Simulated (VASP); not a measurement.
The system is GaP.

```
Ga P
1.0
     0.03407    2.72540    2.72540
     2.72540    0.03407    2.72540
     2.75947    2.75947    0.00000
Ga P
1 1
Direct
  0.00166 0.00166 0.99834
  0.24834 0.24834 0.25166
```

This cell differs from its parent crystal: shear xy strain +2.5%.

Base run:

```yaml
Program: VASP 6.6.1
Functional: PBE
Potentials_or_basis: VASP PAW PBE potentials, release 64 (Ga_d, P)
Cutoff: 520 eV
k_mesh: 8 × 8 × 8
Occupations: fermi-dirac, width 0.02 eV
Spin: no spin polarisation
```

Its results: band gap on the k mesh 1.42 eV, indirect (least direct gap 1.70 eV); pressure 2.4 GPa; largest force 0.013 eV/Å.

Question: The run is repeated on the same cell with these changes: k mesh from 8 × 8 × 8 to 4 × 4 × 4; occupations from fermi-dirac, width 0.02 eV to gaussian, width 0.01 eV. What comes out?

Answer: Band gap on the k mesh 1.40 eV, indirect (least direct gap 1.69 eV); pressure 2.9 GPa; largest force 0.005 eV/Å.

Caveats: some runs use coarse meshes.

A k mesh can miss the band edges.

Time and hardware: of two timed runs behind this (PBE single point; inputs of 2 atoms), the shorter took 6.5 s of wall time and the longer 27 s, on one MPI rank of Intel Xeon 6975P-C (Granite Rapids). Launch command: `mpirun -np 1 vasp_std > vasp.out`. The hosts were shared, so the times are rough.
